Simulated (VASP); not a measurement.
Wanted: the native input for a VASP 6.6.1 run.

* Task: relaxation of the atoms
* Functional: PBE
* Potentials or basis: VASP PAW PBE potentials, release 64 (Ta_pv, C, F)
* Cutoff: 520 eV
* k mesh: 2 × 2 × 2
* Occupations: fermi-dirac, width 0.1 eV
* Spin: no spin polarisation
* Dipole correction: no
* Further INCAR settings: LREAL = Auto; ALGO = Normal; EDIFF = 1e-06; IBRION = 2; EDIFFG = -0.08; NSW = 45

The structure of Ta8C8F (a cell with a defect) lies in POSCAR:

```
Ta8C8F
1.0
    0.0000000000      4.4540000000      4.4540000000
    4.4540000000      0.0000000000      4.4540000000
    4.4540000000      4.4540000000      0.0000000000
Ta C F
8 8 1
Direct
    0.0000000000      0.0000000000      0.0000000000
    0.0000000000      0.0000000000      0.5000000000
    0.0000000000      0.5000000000      0.0000000000
    0.0000000000      0.5000000000      0.5000000000
    0.5000000000      0.0000000000      0.0000000000
    0.5000000000      0.0000000000      0.5000000000
    0.5000000000      0.5000000000      0.0000000000
    0.5000000000      0.5000000000      0.5000000000
    0.2500000000      0.2500000000      0.2500000000
    0.2500000000      0.2500000000      0.7500000000
    0.2500000000      0.7500000000      0.2500000000
    0.2500000000      0.7500000000      0.7500000000
    0.7500000000      0.2500000000      0.2500000000
    0.7500000000      0.2500000000      0.7500000000
    0.7500000000      0.7500000000      0.2500000000
    0.7500000000      0.7500000000      0.7500000000
    0.6185588000      0.6065296000      0.6383816000
```

One way to write it, as run:

INCAR

```
SYSTEM = Ta8C8F
ALGO     = Normal         ! electronic algorithm
EDIFF    = 1E-6           ! SCF threshold, eV
EDIFFG   = -0.08          ! ionic threshold
ENCUT    = 520            ! plane-wave cutoff, eV
GGA      = PE             ! functional
IBRION   = 2              ! ionic algorithm
ISIF     = 2              ! what is computed and relaxed
ISMEAR   = -1             ! smearing method
LASPH    = .True.         ! aspherical terms in the spheres
LCHARG   = .False.        ! write CHGCAR
LREAL    = Auto         
LWAVE    = .False.        ! write WAVECAR
NELM     = 60             ! most SCF steps
NSW      = 45             ! ionic steps
PREC     = Accurate       ! precision mode
SIGMA    = 0.1            ! smearing width, eV
```

KPOINTS

```
k-points
0
Gamma
  2 2 2
  0 0 0
```

Potentials or basis: VASP PAW PBE potentials, release 64 (Ta_pv, C, F).

Launch:

```bash
$ cat potpaw_PBE.64/Ta_pv/POTCAR potpaw_PBE.64/C/POTCAR potpaw_PBE.64/F/POTCAR > POTCAR
$ mpirun -np 1 vasp_std > vasp.out
```

Results of the run:

```yaml
Energy_gained_by_relaxing: 194.2 meV/atom
Ionic_steps: 11
Pressure_after_relaxing: 27.9 GPa
Largest_force_after_relaxing: 0.060 eV/Å
Band_gap_on_the_k_mesh: zero (an odd number of electrons rules out a gap without spin polarisation)
```

Caveat: the k points lie up to 0.61 Å⁻¹ apart, too coarse for converged energies and pressures of a metal; spin-orbit coupling is left out, which moves the levels of the heavy elements; an odd number of electrons without spin polarisation forces a metal; a magnetic or distorted state may lie lower; the relaxation stopped at a loose force limit of 0.08 eV/Å, so its end isn't a converged minimum.

Wall time 13 min on 1 thread of Intel(R) Xeon(R) 6975P-C (Granite Rapids), with other jobs on the host, peak memory 0.38 GiB.
